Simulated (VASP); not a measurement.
# Cd3SO2 (P3m1) in VASP: single point with PBE

Aim: the single point of Cd3SO2 with PBE.

Everything below comes from runs of VASP 6.6.1. Logs are shortened: lines on timing, memory, paths and dates and some standing lists are left out, and cuts for length are marked.

## (1) The cell of the first run

It takes space group P3m1 (No. 156, trigonal). Conventional cell: a = 3.805 Å, b = 3.805 Å, c = 9.431 Å, α = 90.00°, β = 90.00°, γ = 120.00°. Cd (site symmetry 3m) has 4 O at 2.22 to 2.29 Å within 2.9 Å. Within 2.9 Å of Cd (site symmetry 3m) lie 1 O at 2.19 Å and 3 S at 2.50 Å. Cd (site symmetry 3m) has 3 O at 2.28 Å and 1 S at 2.58 Å within 3.0 Å. S (site symmetry 3m) has 4 Cd at 2.50 to 2.58 Å within 3.3 Å. Within 2.9 Å of O (site symmetry 3m) lie 4 Cd at 2.22 to 2.28 Å. Within 2.9 Å of O (site symmetry 3m) lie 4 Cd at 2.19 to 2.29 Å.

The cell was generated, and may not be a known phase.

## (2) Single point, PBE

The input, INCAR:

```
PREC     = Accurate       # precision mode
ENCUT    = 600            # plane-wave cutoff, eV
EDIFF    = 1E-6           # SCF threshold, eV
ISMEAR   = 0              # smearing method
SIGMA    = 0.15           # smearing width, eV
LREAL    = F              # projectors in reciprocal space
LASPH    = T              # aspherical terms in the spheres
NELM     = 120            # most SCF steps
ALGO     = Normal         # electronic algorithm
ISIF     = 2              # what is computed and relaxed
LWAVE    = F              # write WAVECAR
LCHARG   = T              # write CHGCAR
GGA      = PE             # functional
LELF     = T              # ELF
LVHAR    = T            
NBANDS   = 36             # bands
GGA_COMPAT= F
```

The input, KPOINTS:

```
regular mesh
0
Gamma
  3 3 2
```

The input, POSCAR:

```
Cd3SO2
1.0
    3.8054817643     -0.0000000027      0.0000000000
   -1.9027408798      3.2956438829      0.0000000000
    0.0000000000      0.0000000000      9.4314846733
Cd S O
3 1 2
Direct
    0.0000000000      0.0000000000      0.2487653519
    0.6666666667      0.3333333333      0.5482055728
    0.3333333333      0.6666666667      0.9482461364
    0.3333333333      0.6666666667      0.6751646844
    0.0000000000      0.0000000000      1.0133901123
    0.6666666667      0.3333333333      0.3162281322
```

Potentials or basis: VASP PAW PBE potentials, release 64 (Cd, S, O).

Run with:

```console
$ cat potpaw_PBE.64/Cd/POTCAR potpaw_PBE.64/S/POTCAR potpaw_PBE.64/O/POTCAR > POTCAR
$ mpirun -np 1 vasp_std > vasp.out
```

OUTCAR:

```text
PREC = Accurate
   ENCUT = 600
   EDIFF = 1E-6
   ISMEAR = 0
   LREAL = F
   LASPH = T
   NELM = 120
   ISIF = 2
   GGA = PE

 ion  position               nearest neighbor table
   1  0.000  0.000  0.249-   5 2.22   6 2.29   6 2.29   6 2.29   2 3.58   2 3.58   2 3.58   3 3.59
                             3 3.59   3 3.59
   2  0.667  0.333  0.548-   6 2.19   4 2.50   4 2.50   4 2.50   1 3.58   1 3.58   1 3.58
   3  0.333  0.667  0.948-   5 2.28   5 2.28   5 2.28   4 2.58   1 3.59   1 3.59   1 3.59
   4  0.333  0.667  0.675-   2 2.50   2 2.50   2 2.50   3 2.58
   5  0.000  0.000  0.013-   1 2.22   3 2.28   3 2.28   3 2.28
   6  0.667  0.333  0.316-   2 2.19   1 2.29   1 2.29   1 2.29

  LATTYP: Found a hexagonal cell.
 ALAT       =     3.8054817643
 C/A-ratio  =     2.4783943946

  Lattice vectors:

 A1 = (   3.8054817643,  -0.0000000027,   0.0000000000)
 A2 = (  -1.9027408798,   3.2956438829,   0.0000000000)
 A3 = (   0.0000000000,   0.0000000000,   9.4314846733)

Analysis of symmetry for initial positions (statically):
=====================================================================
 Subroutine PRICEL returns:
 Original cell was already a primitive cell.

 Routine SETGRP: Setting up the symmetry group for a
 hexagonal supercell.

 Subroutine GETGRP returns: Found  6 space group operations
 (whereof  6 operations were pure point group operations)
 out of a pool of 24 trial point group operations.

The static configuration has the point symmetry C_3v.

Analysis of symmetry for dynamics (positions and initial velocities):
=====================================================================
 Subroutine PRICEL returns:
 Original cell was already a primitive cell.

 Routine SETGRP: Setting up the symmetry group for a
 hexagonal supercell.

 Subroutine GETGRP returns: Found  6 space group operations
 (whereof  6 operations were pure point group operations)
 out of a pool of 24 trial point group operations.

The dynamic configuration has the point symmetry C_3v.

 Subroutine INISYM returns: Found  6 space group operations
 (whereof  6 operations are pure point group operations),
 and found     1 'primitive' translations

----------------------------------------------------------------------------------------

                                     Primitive cell

  volume of cell :     118.2851

  direct lattice vectors                    reciprocal lattice vectors
     3.805481764 -0.000000003  0.000000000     0.262778818  0.151715421  0.000000000
    -1.902740880  3.295643883  0.000000000     0.000000000  0.303430843  0.000000000
     0.000000000  0.000000000  9.431484673     0.000000000  0.000000000  0.106027846

  length of vectors
     3.805481764  3.805481764  9.431484673     0.303430843  0.303430843  0.106027846

  position of ions in fractional coordinates (direct lattice)
     0.000000000  0.000000000  0.248765352
     0.666666667  0.333333333  0.548205573
     0.333333333  0.666666667  0.948246136
     0.333333333  0.666666667  0.675164684
     0.000000000  0.000000000  0.013390112
     0.666666667  0.333333333  0.316228132

  ion indices of the primitive-cell ions
   primitive index   ion index
                 1           1
                 2           2
                 3           3
                 4           4
                 5           5
                 6           6

----------------------------------------------------------------------------------------

 KPOINTS: regular mesh

Automatic generation of k-mesh.
 Grid dimensions read from file:
 generate k-points for:    3    3    2

 Generating k-lattice:

  Cartesian coordinates                     Fractional coordinates (reciprocal lattice)
     0.087592939  0.050571807  0.000000000     0.333333333  0.000000000  0.000000000
     0.000000000  0.101143614  0.000000000     0.000000000  0.333333333  0.000000000
     0.000000000  0.000000000  0.053013923     0.000000000  0.000000000  0.500000000

  Length of vectors
     0.101143614  0.101143614  0.053013923

  Shift w.r.t. Gamma in fractional coordinates (k-lattice)
     0.000000000  0.000000000  0.000000000

 Subroutine IBZKPT returns following result:
 ===========================================

 Found      6 irreducible k-points:

 Following reciprocal coordinates:
            Coordinates               Weight
  0.000000  0.000000  0.000000      1.000000
  0.333333 -0.000000  0.000000      6.000000
  0.333333  0.333333  0.000000      2.000000
  0.000000  0.000000  0.500000      1.000000
  0.333333 -0.000000  0.500000      6.000000
  0.333333  0.333333  0.500000      2.000000
   k-points           NKPTS =      6   k-points in BZ     NKDIM =      6   number of bands    NBANDS=     36
   number of dos      NEDOS =    301   number of ions     NIONS =      6
   total plane-waves  NPLWV =  72000
   dimension x,y,z NGX =    30 NGY =   30 NGZ =   80
   dimension x,y,z NGXF=    60 NGYF=   60 NGZF=  160
   ions per type =               3   1   2
   NGX,Y,Z   is equivalent  to a cutoff of  13.11, 13.11, 14.10 a.u.
   NGXF,Y,Z  is equivalent  to a cutoff of  26.21, 26.21, 28.20 a.u.
 SYSTEM =  unknown system
   PREC   = accura    normal or accurate (medium, high low for compatibility)
   ISTART =      0    job   : 0-new  1-cont  2-samecut
   ICHARG =      2    charge: 1-file 2-atom 10-const
   ISPIN  =      1    spin polarized calculation?
   LNONCOLLINEAR =      F non collinear calculations
   LSORBIT =      F    spin-orbit coupling
   LASPH  =      T    aspherical Exc in radial PAW
   ENCUT  =  600.0 eV  44.10 Ry    6.64 a.u.   7.60  7.60 18.84*2*pi/ulx,y,z
   NELM   =    120;   NELMIN=  2; NELMDL= -5     # of ELM steps
   EDIFF  = 0.1E-05   stopping-criterion for ELM
   LREAL  =      F    real-space projection
   EDIFFG = 0.1E-04   stopping-criterion for IOM
   NSW    =      0    number of steps for IOM
   IBRION =     -1    ionic relax: 0-MD 1-quasi-New 2-CG
   NFREE  =      0    steps in history (QN), initial steepest desc. (CG)
   ISIF   =      2    stress and relaxation
   ISYM   =      2    0-nonsym 1-usesym 2-fastsym
   POTIM  = 0.5000    time-step for ionic-motion
   TEBEG  =    0.0;   TEEND  =   0.0 temperature during run
   PSTRESS=    0.0 pullay stress
   NELECT =      54.0000    total number of electrons
   NUPDOWN=      -1.0000    fix difference up-down
   EMIN   =  10.00;   EMAX   =-10.00  energy-range for DOS
   EFERMI =   0.00;   METHOD = LEGACY
   ISMEAR =     0;   SIGMA  =   0.15  broadening in eV -4-tet -1-fermi 0-gaus
   EFERMI_NEDOS =   21; number of points for ismear=-14 and -15
   IALGO  =     38    algorithm
   IMIX   =      4    mixing-type and parameters
     AMIX     =   0.40;   BMIX     =  1.00
     AMIX_MAG =   1.60;   BMIX_MAG =  1.00
  volume/ion in A,a.u.               =      19.71       133.04
  Fermi-wavevector in a.u.,A,eV,Ry     =   1.260558  2.382109 21.619738  1.589006
  Thomas-Fermi vector in A             =   2.394061
   LORBIT       =      0    0 simple, 1 ext, 2 COOP (PROOUT), +10 PAW based schemes
   GGA     = PE    functional components
   LHFCALC =     F    Hartree Fock is set to
   AEXX    =    0.0000 exact exchange contribution
   IVDW    =     0    specifies the selected vdW correction
   LEPSILON=     F    determine dielectric tensor
   LRPA    =     F    only Hartree local field effects (RPA)
 non-spin polarized calculation
 Gauss-broadening in eV      SIGMA  =   0.15
  energy-cutoff  :      600.00
  volume of cell :      118.29
 maximum number of plane-waves:      3986
 NGX is ok and might be reduce to    30

 number of electron      54.0000007 magnetization

 Free energy of the ion-electron system (eV)
  ---------------------------------------------------
  ext. energy  EPLUGINS =         0.00000000
  ---------------------------------------------------
  free energy    TOTEN  =       -20.99990035 eV

  energy without entropy =      -20.98493941  energy(sigma->0) =      -20.99241988

 E-fermi :   1.1342     XC(G=0):  -9.6139

 val. band max:        1.0679661633   @ k =   0.0000   0.0000   0.0000
 cond. band min:       1.6303116635   @ k =   0.0000   0.0000   0.5000
 fundamental gap:      0.5623455002
 Fermi energy:         1.1342134982

 k-point     1 :       0.0000    0.0000    0.0000
  band No.  band energies     occupation
      1     -16.0532      2.00000
      2     -15.8302      2.00000
      3     -11.4013      2.00000
      4      -6.7674      2.00000
      5      -6.7674      2.00000
      6      -6.7102      2.00000
[... 28 lines left out ...]
     35      10.8227      0.00000
     36      10.8584      0.00000

 k-point     2 :       0.3333   -0.0000    0.0000
  band No.  band energies     occupation
      1     -15.9468      2.00000
      2     -15.7498      2.00000
      3     -11.0700      2.00000
      4      -6.6857      2.00000
      5      -6.6404      2.00000
      6      -6.5445      2.00000
[... 28 lines left out ...]
     35       9.2536      0.00000
     36       9.9845      0.00000

 k-point     3 :       0.3333    0.3333    0.0000
  band No.  band energies     occupation
      1     -15.8955      2.00000
      2     -15.7108      2.00000
      3     -10.9046      2.00000
      4      -6.6950      2.00000
      5      -6.5024      2.00000
      6      -6.4625      2.00000
[... 28 lines left out ...]
     35       8.7199      0.00000
     36       9.4670      0.00000

 k-point     4 :       0.0000    0.0000    0.5000
  band No.  band energies     occupation
      1     -16.0523      2.00000
      2     -15.8312      2.00000
      3     -11.4021      2.00000
      4      -6.7608      2.00000
      5      -6.7608      2.00000
      6      -6.7092      2.00000
[... 28 lines left out ...]
     35      10.6846      0.00000
     36      10.7649      0.00000

 k-point     5 :       0.3333   -0.0000    0.5000
  band No.  band energies     occupation
      1     -15.9466      2.00000
      2     -15.7500      2.00000
      3     -11.0703      2.00000
      4      -6.6833      2.00000
      5      -6.6459      2.00000
      6      -6.5209      2.00000
[... 28 lines left out ...]
     35       9.2756      0.00000
     36       9.6321      0.00000

 k-point     6 :       0.3333    0.3333    0.5000
  band No.  band energies     occupation
      1     -15.8955      2.00000
      2     -15.7108      2.00000
      3     -10.9046      2.00000
      4      -6.6866      2.00000
      5      -6.4856      2.00000
      6      -6.4423      2.00000
[... 28 lines left out ...]
     35       8.5954      0.00000
     36       9.1076      0.00000

------------------------ aborting loop because EDIFF is reached ----------------------------------------

  FORCE on cell =-STRESS in cart. coord.  units (eV):
  Direction    XX          YY          ZZ          XY          YZ          ZX
  --------------------------------------------------------------------------------------
  -------------------------------------------------------------------------------------
  Total        0.2176345      0.2176345      0.4360244      0.0000000     -0.0000000      0.0000000
  in kB        2.9478695      2.9478695      5.9059727      0.0000000     -0.0000000      0.0000000
  external PRESSURE =       3.9339039 kB  Pullay stress =       0.0000000 kB

 VOLUME and BASIS-vectors are now :
 -----------------------------------------------------------------------------
  energy-cutoff  :      600.00
  volume of cell :      118.29
      direct lattice vectors                 reciprocal lattice vectors
     3.805481764 -0.000000003  0.000000000     0.262778818  0.151715421  0.000000000
    -1.902740880  3.295643883  0.000000000     0.000000000  0.303430843  0.000000000
     0.000000000  0.000000000  9.431484673     0.000000000  0.000000000  0.106027846

 POSITION                                       TOTAL-FORCE (eV/Angst)
 -----------------------------------------------------------------------------------
      0.00000      0.00000      2.34623        -0.000000     -0.000000      0.022993
      1.90274      1.09855      5.17039        -0.000000     -0.000000      0.084441
      0.00000      2.19710      8.94337         0.000000      0.000000     -0.021865
      0.00000      2.19710      6.36781         0.000000      0.000000     -0.003539
      0.00000      0.00000      0.12629        -0.000000     -0.000000     -0.023135
      1.90274      1.09855      2.98250         0.000000     -0.000000     -0.058896
 -----------------------------------------------------------------------------------
    total drift:                               -0.000000     -0.000000      0.000314

  FREE ENERGIE OF THE ION-ELECTRON SYSTEM (eV)
  ---------------------------------------------------
  free  energy   TOTEN  =       -20.9999003490 eV

  energy  without entropy=      -20.9849394066  energy(sigma->0) =      -20.99241988
```

Wall time 52 s (1 thread of Intel Xeon (Emerald Rapids), shared host); peak memory 0.25 GiB.

What came out:

```
Free energy            : -20.9999 eV
Pressure               : 0.4 GPa
Largest force          : 0.084 eV/Å
Band gap on the k mesh : zero (filled and empty bands touch)
```

Forces on the atoms (eV/Å):
```
Cd   0.000  0.000  0.023
Cd   0.000  0.000  0.084
Cd   0.000  0.000 -0.022
S    0.000  0.000 -0.004
O    0.000  0.000 -0.023
O    0.000  0.000 -0.059
```

Levels at points of the mesh, in eV from the Fermi level:
| k point | band 24 | band 25 | band 26 | band 27 | band 28 | band 29 | band 30 | band 31 |
| --- | --- | --- | --- | --- | --- | --- | --- | --- |
| (0.00, 0.00, 0.00) | -1.07 | -0.91 | -0.69 | -0.07 | -0.07 | 2.13 | 3.28 | 5.57 |
| (0.00, 0.00, 0.50) | -1.03 | -1.03 | -0.08 | -0.08 | 0.50 | 1.08 | 3.83 | 6.06 |

Caveat: the k points lie up to 0.64 Å⁻¹ apart; semilocal functionals underestimate gaps, and a narrow one can read as zero.

The gap in the log of VASP goes by the Fermi energy; the results here count the filled bands.